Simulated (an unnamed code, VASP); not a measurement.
**One calculation of CdTe, two programs**

```
CELL_PARAMETERS angstrom
0.00000 9.92889 -9.92889
9.92889 9.92889 0.00000
9.92889 0.00000 -9.92889
ATOMIC_POSITIONS crystal
Cd 0.66667 0.00000 0.66667
Cd 0.66667 0.33333 0.66667
Cd 0.66667 0.66667 0.66667
Cd 0.33333 0.00000 0.66667
Cd 0.33333 0.33333 0.66667
Cd 0.33333 0.66667 0.66667
Cd 0.00000 0.00000 0.66667
Cd 0.00000 0.33333 0.66667
Cd 0.00000 0.66667 0.66667
Cd 0.66667 0.00000 0.33333
Cd 0.66667 0.33333 0.33333
Cd 0.66667 0.66667 0.33333
Cd 0.33333 0.00000 0.33333
Cd 0.33333 0.33333 0.33333
Cd 0.33333 0.66667 0.33333
Cd 0.00000 0.00000 0.33333
Cd 0.00000 0.33333 0.33333
Cd 0.00000 0.66667 0.33333
Cd 0.66667 0.00000 0.00000
Cd 0.66667 0.33333 0.00000
Cd 0.66667 0.66667 0.00000
Cd 0.33333 0.00000 0.00000
Cd 0.33333 0.33333 0.00000
Cd 0.33333 0.66667 0.00000
Cd 0.00000 0.00000 0.00000
Cd 0.00000 0.33333 0.00000
Cd 0.00000 0.66667 0.00000
Te 0.41667 0.75000 0.41667
Te 0.41667 0.08333 0.41667
Te 0.41667 0.41667 0.41667
Te 0.08333 0.75000 0.41667
Te 0.08333 0.08333 0.41667
Te 0.08333 0.41667 0.41667
Te 0.75000 0.75000 0.41667
Te 0.75000 0.08333 0.41667
Te 0.75000 0.41667 0.41667
Te 0.41667 0.75000 0.08333
Te 0.41667 0.08333 0.08333
Te 0.41667 0.41667 0.08333
Te 0.08333 0.75000 0.08333
Te 0.08333 0.08333 0.08333
Te 0.08333 0.41667 0.08333
Te 0.75000 0.75000 0.08333
Te 0.75000 0.08333 0.08333
Te 0.75000 0.41667 0.08333
Te 0.41667 0.75000 0.75000
Te 0.41667 0.08333 0.75000
Te 0.41667 0.41667 0.75000
Te 0.08333 0.75000 0.75000
Te 0.08333 0.08333 0.75000
Te 0.08333 0.41667 0.75000
Te 0.75000 0.75000 0.75000
Te 0.75000 0.08333 0.75000
Te 0.75000 0.41667 0.75000
```

Alike in both runs: task single point; functional PBE; k mesh 2 × 2 × 2; occupations gaussian, width 0.01 eV; no spin polarisation.

```csv
,VASP,unnamed code
version,VASP 6.6.1,unnamed code
potentials or method,"VASP PAW PBE potentials, release 64 (Cd, Te)","scalar-relativistic, plane waves, PAW"
plane-wave cutoff (eV),520,420
valence electrons in the cell,486,972
```

```tsv
	VASP	unnamed code	unnamed code less VASP
gap on the k mesh at the Fermi level (eV)	0.58	0.58	+0.003
least direct gap on the mesh (eV)	0.58	0.58	+0.003
pressure (GPa)	0.1	0.0	-0.11
```

VASP's potentials hold 486 valence electrons a cell and the unnamed code's 972, so a difference there can come from the potentials and not from the codes.

Neither program's run includes spin-orbit coupling.

Cost of the runs:

- unnamed code: 19 s of wall time on 8 threads of an AMD EPYC 9R45 (Zen 5), started by `dft run input.yaml --threads 8 --pin off --max-ram 20480MiB --backend cpu --events-out ev --progress --plain --runs-dir out`.

Each run was timed once on a host shared with other jobs, which can slow it. A time includes anything else that the run computed. The unnamed code was a development build. These times show the scale of the cost.
